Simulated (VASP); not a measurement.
MgO (rocksalt type), 2 atoms in the cell. It takes space group Fm-3m (No. 225, cubic). Conventional cell: a = 4.029 Å, b = 4.029 Å, c = 4.029 Å, α = 90.00°, β = 90.00°, γ = 90.00°. Within 2.7 Å of Mg (site symmetry m-3m) lie 6 O at 2.01 Å. O (site symmetry m-3m) has 6 Mg at 2.01 Å within 2.7 Å. 

| Item | Value |
| --- | --- |
| Program | VASP 6.6.1 |
| Task | single point |
| Functional | r2SCAN |
| Potentials or basis | VASP PAW PBE potentials, release 64 (Mg, O) |
| Cutoff | 660 eV |
| k mesh | 15 × 15 × 15 |
| Occupations | fermi-dirac, width 0.05 eV |
| Spin | no spin polarisation |
| Dipole correction | no |
| Further INCAR settings | ALGO = Normal; EDIFF = 1e-06; NBANDS = 11 |

Potentials or basis: VASP PAW PBE potentials, release 64 (Mg, O).

The run is started by

```bash
$ cat potpaw_PBE.64/Mg/POTCAR potpaw_PBE.64/O/POTCAR > POTCAR
$ cp INCAR.step1 INCAR
$ mpirun -np 1 vasp_std > vasp.out
$ cp INCAR.step2 INCAR
$ mpirun -np 1 vasp_std > vasp.out
```

Hardware: 1 thread of Intel Xeon 8481C (shared host).

Q: Estimate the wall time of this run.

A: Run time: 93 s on 1 thread of Intel Xeon 8481C (shared host), peak memory 0.17 GiB. Counts: k points 120.
